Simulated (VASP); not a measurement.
# HfC4 (Im-3m) in VASP: single point with PBE

Aim: the single point of HfC4 with PBE.

Program: VASP 6.6.1. These are calculated values, not measurements. Logs are shortened: lines on timing, memory, paths and dates and some standing lists are left out, and cuts for length are marked.

## (1) The cell of the first run

The structure is cubic, space group Im-3m (No. 229). Conventional cell: a = 5.060 Å, b = 5.060 Å, c = 5.060 Å, α = 90.00°, β = 90.00°, γ = 90.00°. Hf (site symmetry m-3m) has 8 C at 2.19 Å within 2.9 Å. Within 2.9 Å of C (site symmetry -3m) lie 2 Hf at 2.19 Å and 6 C at 2.53 Å.

The cell was generated, and may not be a known phase.

## (2) Single point, PBE

Input file INCAR:

```
PREC = Accurate
ENCUT = 600
EDIFF = 1E-6
ISMEAR = 0
SIGMA = 0.2
LREAL = F
LASPH = T
NELM = 120
ALGO = Normal
ISIF = 2
LWAVE = F
LCHARG = F
GGA = PE
NBANDS = 21
GGA_COMPAT = F
```

Input file KPOINTS:

```
Automatic mesh
0
Gamma
  4 4 4
```

Input file POSCAR:

```
HfC4
1.0
   -2.5302156825      2.5302156825      2.5302156825
    2.5302156825     -2.5302156825      2.5302156825
    2.5302156825      2.5302156825     -2.5302156825
Hf C
1 4
Direct
    0.0000000000      0.0000000000      0.0000000000
    0.5000027103      0.5000027103      0.5000027103
    0.4999972897      0.0000000000      0.0000000000
    0.0000000000      0.0000000000      0.4999972897
    0.0000000000      0.4999972897      0.0000000000
```

Potentials or basis: VASP PAW PBE potentials, release 64 (Hf_pv, C).

Started as:

```console
$ cat potpaw_PBE.64/Hf_pv/POTCAR potpaw_PBE.64/C/POTCAR > POTCAR
$ mpirun -np 1 vasp_std > vasp.out
```

OUTCAR:

```text
PREC = Accurate
   ENCUT = 600
   EDIFF = 1E-6
   ISMEAR = 0
   LREAL = F
   LASPH = T
   NELM = 120
   ISIF = 2
   GGA = PE

 ion  position               nearest neighbor table
   1  0.000  0.000  0.000-   2 2.19   3 2.19   4 2.19   5 2.19   2 2.19   4 2.19   5 2.19   3 2.19

   2  0.500  0.500  0.500-   1 2.19   1 2.19
   3  0.500  0.000  0.000-   1 2.19   1 2.19
   4  0.000  0.000  0.500-   1 2.19   1 2.19
   5  0.000  0.500  0.000-   1 2.19   1 2.19

  LATTYP: Found a body centered cubic cell.
 ALAT       =     5.0604313650

  Lattice vectors:

 A1 = (  -2.5302156825,   2.5302156825,   2.5302156825)
 A2 = (   2.5302156825,  -2.5302156825,   2.5302156825)
 A3 = (   2.5302156825,   2.5302156825,  -2.5302156825)

Analysis of symmetry for initial positions (statically):
=====================================================================
 Subroutine PRICEL returns:
 Original cell was already a primitive cell.

 Routine SETGRP: Setting up the symmetry group for a
 body centered cubic supercell.

 Subroutine GETGRP returns: Found 48 space group operations
 (whereof 48 operations were pure point group operations)
 out of a pool of 48 trial point group operations.

The static configuration has the point symmetry O_h .

Analysis of symmetry for dynamics (positions and initial velocities):
=====================================================================
 Subroutine PRICEL returns:
 Original cell was already a primitive cell.

 Routine SETGRP: Setting up the symmetry group for a
 body centered cubic supercell.

 Subroutine GETGRP returns: Found 48 space group operations
 (whereof 48 operations were pure point group operations)
 out of a pool of 48 trial point group operations.

The dynamic configuration has the point symmetry O_h .

 Subroutine INISYM returns: Found 48 space group operations
 (whereof 48 operations are pure point group operations),
 and found     1 'primitive' translations

----------------------------------------------------------------------------------------

                                     Primitive cell

  volume of cell :      64.7937

  direct lattice vectors                    reciprocal lattice vectors
    -2.530215683  2.530215683  2.530215683     0.000000000  0.197611612  0.197611612
     2.530215683 -2.530215683  2.530215683     0.197611612  0.000000000  0.197611612
     2.530215683  2.530215683 -2.530215683     0.197611612  0.197611612  0.000000000

  length of vectors
     4.382462116  4.382462116  4.382462116     0.279465022  0.279465022  0.279465022

  position of ions in fractional coordinates (direct lattice)
     0.000000000  0.000000000  0.000000000
     0.500002710  0.500002710  0.500002710
     0.499997290  0.000000000  0.000000000
     0.000000000  0.000000000  0.499997290
     0.000000000  0.499997290  0.000000000

  ion indices of the primitive-cell ions
   primitive index   ion index
                 1           1
                 2           2
                 3           3
                 4           4
                 5           5

----------------------------------------------------------------------------------------

 KPOINTS: Automatic mesh

Automatic generation of k-mesh.
 Grid dimensions read from file:
 generate k-points for:    4    4    4

 Generating k-lattice:

  Cartesian coordinates                     Fractional coordinates (reciprocal lattice)
     0.000000000  0.049402903  0.049402903     0.250000000  0.000000000  0.000000000
     0.049402903  0.000000000  0.049402903     0.000000000  0.250000000  0.000000000
     0.049402903  0.049402903  0.000000000     0.000000000  0.000000000  0.250000000

  Length of vectors
     0.069866255  0.069866255  0.069866255

  Shift w.r.t. Gamma in fractional coordinates (k-lattice)
     0.000000000  0.000000000  0.000000000

 Subroutine IBZKPT returns following result:
 ===========================================

 Found      8 irreducible k-points:

 Following reciprocal coordinates:
            Coordinates               Weight
  0.000000  0.000000  0.000000      1.000000
  0.250000  0.000000  0.000000     12.000000
  0.500000  0.000000  0.000000      6.000000
  0.250000  0.250000  0.000000     24.000000
  0.250000  0.250000  0.250000      2.000000
 -0.250000  0.250000  0.250000      6.000000
  0.500000  0.500000  0.250000     12.000000
  0.500000  0.500000  0.500000      1.000000
   k-points           NKPTS =      8   k-points in BZ     NKDIM =      8   number of bands    NBANDS=     21
   number of dos      NEDOS =    301   number of ions     NIONS =      5
   total plane-waves  NPLWV =  46656
   dimension x,y,z NGX =    36 NGY =   36 NGZ =   36
   dimension x,y,z NGXF=    72 NGYF=   72 NGZF=   72
   ions per type =               1   4
   NGX,Y,Z   is equivalent  to a cutoff of  13.66, 13.66, 13.66 a.u.
   NGXF,Y,Z  is equivalent  to a cutoff of  27.31, 27.31, 27.31 a.u.
 SYSTEM =  unknown system
   PREC   = accura    normal or accurate (medium, high low for compatibility)
   ISTART =      0    job   : 0-new  1-cont  2-samecut
   ICHARG =      2    charge: 1-file 2-atom 10-const
   ISPIN  =      1    spin polarized calculation?
   LNONCOLLINEAR =      F non collinear calculations
   LSORBIT =      F    spin-orbit coupling
   LASPH  =      T    aspherical Exc in radial PAW
   ENCUT  =  600.0 eV  44.10 Ry    6.64 a.u.   8.75  8.75  8.75*2*pi/ulx,y,z
   NELM   =    120;   NELMIN=  2; NELMDL= -5     # of ELM steps
   EDIFF  = 0.1E-05   stopping-criterion for ELM
   LREAL  =      F    real-space projection
   EDIFFG = 0.1E-04   stopping-criterion for IOM
   NSW    =      0    number of steps for IOM
   IBRION =     -1    ionic relax: 0-MD 1-quasi-New 2-CG
   NFREE  =      0    steps in history (QN), initial steepest desc. (CG)
   ISIF   =      2    stress and relaxation
   ISYM   =      2    0-nonsym 1-usesym 2-fastsym
   POTIM  = 0.5000    time-step for ionic-motion
   TEBEG  =    0.0;   TEEND  =   0.0 temperature during run
   PSTRESS=    0.0 pullay stress
   NELECT =      26.0000    total number of electrons
   NUPDOWN=      -1.0000    fix difference up-down
   EMIN   =  10.00;   EMAX   =-10.00  energy-range for DOS
   EFERMI =   0.00;   METHOD = LEGACY
   ISMEAR =     0;   SIGMA  =   0.20  broadening in eV -4-tet -1-fermi 0-gaus
   EFERMI_NEDOS =   21; number of points for ismear=-14 and -15
   IALGO  =     38    algorithm
   IMIX   =      4    mixing-type and parameters
     AMIX     =   0.40;   BMIX     =  1.00
     AMIX_MAG =   1.60;   BMIX_MAG =  1.00
  volume/ion in A,a.u.               =      12.96        87.45
  Fermi-wavevector in a.u.,A,eV,Ry     =   1.207504  2.281851 19.838175  1.458065
  Thomas-Fermi vector in A             =   2.343139
   LORBIT       =      0    0 simple, 1 ext, 2 COOP (PROOUT), +10 PAW based schemes
   GGA     = PE    functional components
   LHFCALC =     F    Hartree Fock is set to
   AEXX    =    0.0000 exact exchange contribution
   IVDW    =     0    specifies the selected vdW correction
   LEPSILON=     F    determine dielectric tensor
   LRPA    =     F    only Hartree local field effects (RPA)
 non-spin polarized calculation
 Gauss-broadening in eV      SIGMA  =   0.20
  energy-cutoff  :      600.00
  volume of cell :       64.79
 maximum number of plane-waves:      2214
 NGX is ok and might be reduce to    36
   NGX = 17   NGY = 17   NGZ = 17

 number of electron      26.0000000 magnetization

 Free energy of the ion-electron system (eV)
  ---------------------------------------------------
  ext. energy  EPLUGINS =         0.00000000
  ---------------------------------------------------
  free energy    TOTEN  =       -33.29557477 eV

  energy without entropy =      -33.18212578  energy(sigma->0) =      -33.23885027

 E-fermi :   2.7503     XC(G=0): -10.5533

 val. band max:        2.7449384956   @ k =   0.2500   0.2500   0.2500
 cond. band min:       2.7749039068   @ k =   0.2500   0.2500   0.0000
 fundamental gap:      0.0299654112
 Fermi energy:         2.7503187820

 k-point     1 :       0.0000    0.0000    0.0000
  band No.  band energies     occupation
      1     -26.0400      2.00000
      2     -26.0400      2.00000
      3     -26.0400      2.00000
      4      -9.8547      2.00000
      5      -5.6017      2.00000
      6      -5.6017      2.00000
[... 13 lines left out ...]
     20       7.5787      0.00000
     21       7.5787      0.00000

 k-point     2 :       0.2500    0.0000    0.0000
  band No.  band energies     occupation
      1     -26.0588      2.00000
      2     -26.0468      2.00000
      3     -26.0384      2.00000
      4      -9.2123      2.00000
      5      -6.0394      2.00000
      6      -5.8867      2.00000
[... 13 lines left out ...]
     20       7.1861      0.00000
     21       7.3525      0.00000

 k-point     3 :       0.5000    0.0000    0.0000
  band No.  band energies     occupation
      1     -26.0775      2.00000
      2     -26.0535      2.00000
      3     -26.0368      2.00000
      4      -8.0740      2.00000
      5      -6.9662      2.00000
      6      -6.1290      2.00000
[... 13 lines left out ...]
     20       8.9031      0.00000
     21       9.0895      0.00000

 k-point     4 :       0.2500    0.2500    0.0000
  band No.  band energies     occupation
      1     -26.0707      2.00000
      2     -26.0553      2.00000
      3     -26.0419      2.00000
      4      -8.1373      2.00000
      5      -6.4506      2.00000
      6      -6.4145      2.00000
[... 13 lines left out ...]
     20       8.9521      0.00000
     21       9.0356      0.00000

 k-point     5 :       0.2500    0.2500    0.2500
  band No.  band energies     occupation
      1     -26.0567      2.00000
      2     -26.0567      2.00000
      3     -26.0567      2.00000
      4      -7.0265      2.00000
      5      -6.6709      2.00000
      6      -6.6709      2.00000
[... 13 lines left out ...]
     20       9.6791      0.00000
     21       9.6791      0.00000

 k-point     6 :      -0.2500    0.2500    0.2500
  band No.  band energies     occupation
      1     -26.0577      2.00000
      2     -26.0540      2.00000
      3     -26.0540      2.00000
      4      -8.5665      2.00000
      5      -6.0912      2.00000
      6      -6.0912      2.00000
[... 13 lines left out ...]
     20       7.9110      0.00000
     21       8.0633      0.00000

 k-point     7 :       0.5000    0.5000    0.2500
  band No.  band energies     occupation
      1     -26.0731      2.00000
      2     -26.0612      2.00000
      3     -26.0529      2.00000
      4      -7.3748      2.00000
      5      -6.6860      2.00000
      6      -6.2393      2.00000
[... 13 lines left out ...]
     20       9.3577      0.00000
     21       9.4103      0.00000

 k-point     8 :       0.5000    0.5000    0.5000
  band No.  band energies     occupation
      1     -26.0688      2.00000
      2     -26.0688      2.00000
      3     -26.0688      2.00000
      4      -6.3109      2.00000
      5      -6.3109      2.00000
      6      -6.3109      2.00000
[... 13 lines left out ...]
     20      10.1553      0.00000
     21      10.1553      0.00000

------------------------ aborting loop because EDIFF is reached ----------------------------------------

  FORCE on cell =-STRESS in cart. coord.  units (eV):
  Direction    XX          YY          ZZ          XY          YZ          ZX
  --------------------------------------------------------------------------------------
  -------------------------------------------------------------------------------------
  Total        0.3746939      0.3746939      0.3746939      0.0000000      0.0000000      0.0000000
  in kB        9.2651965      9.2651965      9.2651965      0.0000000      0.0000000      0.0000000
  external PRESSURE =       9.2651965 kB  Pullay stress =       0.0000000 kB

 VOLUME and BASIS-vectors are now :
 -----------------------------------------------------------------------------
  energy-cutoff  :      600.00
  volume of cell :       64.79
      direct lattice vectors                 reciprocal lattice vectors
    -2.530215683  2.530215683  2.530215683     0.000000000  0.197611612  0.197611612
     2.530215683 -2.530215683  2.530215683     0.197611612  0.000000000  0.197611612
     2.530215683  2.530215683 -2.530215683     0.197611612  0.197611612  0.000000000

 POSITION                                       TOTAL-FORCE (eV/Angst)
 -----------------------------------------------------------------------------------
      0.00000      0.00000      0.00000         0.000000     -0.000000      0.000000
      1.26511      1.26511      1.26511         0.000000     -0.000000      0.000000
     -1.26510      1.26510      1.26510         0.000000      0.000000     -0.000000
      1.26510      1.26510     -1.26510        -0.000000      0.000000      0.000000
      1.26510     -1.26510      1.26510         0.000000     -0.000000      0.000000
 -----------------------------------------------------------------------------------
    total drift:                               -0.000000     -0.000000     -0.000000

  FREE ENERGIE OF THE ION-ELECTRON SYSTEM (eV)
  ---------------------------------------------------
  free  energy   TOTEN  =       -33.2955747653 eV

  energy  without entropy=      -33.1821257805  energy(sigma->0) =      -33.23885027
```

It took 14 s on 1 thread of Intel Xeon 8481C, shared host; peak memory 0.21 GiB.

What came out:

| Property | Result |
| --- | --- |
| Free energy | -33.2956 eV |
| Pressure | 0.9 GPa |
| Band gap on the k mesh | zero (bands 13 and 14 overlap by 0.07 eV) |

Levels at points of the mesh, in eV from the Fermi level:
```csv
k point,band 11,band 12,band 13,band 14,band 15,band 16
"(0.00, 0.00, 0.00)",-1.65,-1.65,-1.65,2.58,2.58,2.89
"(0.50, 0.00, 0.00)",-1.87,-1.29,-0.05,0.08,1.22,1.24
"(0.50, 0.50, 0.50)",-3.46,-3.46,-3.46,2.50,2.50,2.50
```

Caveat: the k points lie up to 0.44 Å⁻¹ apart; spin-orbit coupling is left out, which moves the levels of the heavy elements.

The gap in the log of VASP goes by the Fermi energy; the results here count the filled bands.